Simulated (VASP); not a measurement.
A run of VASP 6.6.1 is set up as follows.

File INCAR:

```
SYSTEM = MgH2Rh2
PREC = Accurate
ENCUT = 600
EDIFF = 1E-7
ISMEAR = 0
SIGMA = 0.1
LREAL = .FALSE.
LASPH = .TRUE.
NELM = 80
ALGO = Normal
ISIF = 3
LWAVE = .FALSE.
LCHARG = .FALSE.
GGA = PE
IBRION = 2
NSW = 90
EDIFFG = -0.04
```

KPOINTS

```
regular mesh
0
G
  6 6 4
  0 0 0
```

File POSCAR:

```
MgH2Rh2
1.0
    3.5131753300      0.0000000000      0.0000000000
    0.0000000000      3.5131753300      0.0000000000
    0.0000000000      0.0000000000      4.3304144400
Mg H Rh
1 2 2
Direct
    0.0000000000      0.0000000000      0.5000000000
    0.0000000000      0.5000000000      0.0000000000
    0.5000000000      0.0000000000      0.0000000000
    0.0000000000      0.0000000000      0.0000000000
    0.5000000000      0.5000000000      0.0000000000
```

Potentials or basis: VASP PAW PBE potentials, release 64 (Mg, H, Rh_pv).

The run is started by

```bash
$ cat potpaw_PBE.64/Mg/POTCAR potpaw_PBE.64/H/POTCAR potpaw_PBE.64/Rh_pv/POTCAR > POTCAR
$ mpirun -np 1 vasp_std > vasp.out
```

**Question.** Estimate the space group after relaxing (to 0.1 Å).

**Answer.** P4/mmm (No. 123).

**Question.** What does it give for the relaxed cell?

**Answer.** a = 3.767 Å, b = 3.767 Å, c = 4.927 Å, α = 90.00°, β = 90.00°, γ = 90.00°.

**Question.** What does it give for the relaxed volume?

**Answer.** 13.98 Å³/atom.

Step by step:
```tsv
step	energy change (eV)	largest force (eV/Å)	pressure (GPa)	volume (Å³)
1	0.0000	0.0000	44.05	53.45
2	-1.2635	0.0000	-10.66	79.56
3	-1.6711	0.0000	0.12	68.59
4	-1.7758	0.0000	0.45	69.35
5	-1.7774	0.0000	0.57	69.46
6	-1.7774	0.0000	0.55	69.44
7	-1.7781	0.0000	-0.11	69.91
```

Caveat: the k points lie up to 0.32 Å⁻¹ apart in the final cell, too coarse for converged energies and pressures of a metal; the volume moved by over 15 % at a fixed basis, so the end points are rough.

The PBE cell relaxation behind this (5 atoms in its input) took 2.3 min of wall time on one MPI rank of Intel Xeon Platinum 8488C (Sapphire Rapids). The host was shared, so the time is rough.
